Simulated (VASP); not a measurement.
Here is a VASP 6.6.1 calculation.

The input INCAR:

```
SYSTEM = Pb
PREC = Accurate
ENCUT = 520
EDIFF = 1E-6
ISMEAR = 0
SIGMA = 0.1
LREAL = .False.
LASPH = .True.
NELM = 60
ALGO = Normal
ISIF = 2
LWAVE = .False.
LCHARG = .False.
GGA = PE
NBANDS = 13
```

Contents of KPOINTS:

```
Automatic mesh
0
Gamma
  8 8 8
  0 0 0
```

The input POSCAR:

```
Pb
1.0
    0.0000000000      1.9818218788      1.9818218788
    1.9818218788      0.0000000000      1.9818218788
    1.9818218788      1.9818218788      0.0000000000
Pb
1
Direct
    0.0000000000      0.0000000000      0.0000000000
```

Potentials or basis: VASP PAW PBE potentials, release 64 (Pb_d).

Run with:

```bash
$ cat potpaw_PBE.64/Pb_d/POTCAR > POTCAR
$ mpirun -np 1 vasp_std > vasp.out
```

What does it give for the pressure?

168.1 GPa.

What does it give for the band gap on the k mesh?

Zero (bands 7 and 8 overlap by 11.75 eV).

Caveat: the cell stands under pressure; spin-orbit coupling is left out, which moves the levels of the heavy elements.

The PBE single point behind this needed 6 s (wall time) on one MPI rank of Intel Xeon Platinum 8259CL (Skylake/Cascade Lake). The host was shared with other jobs, which can slow a run.
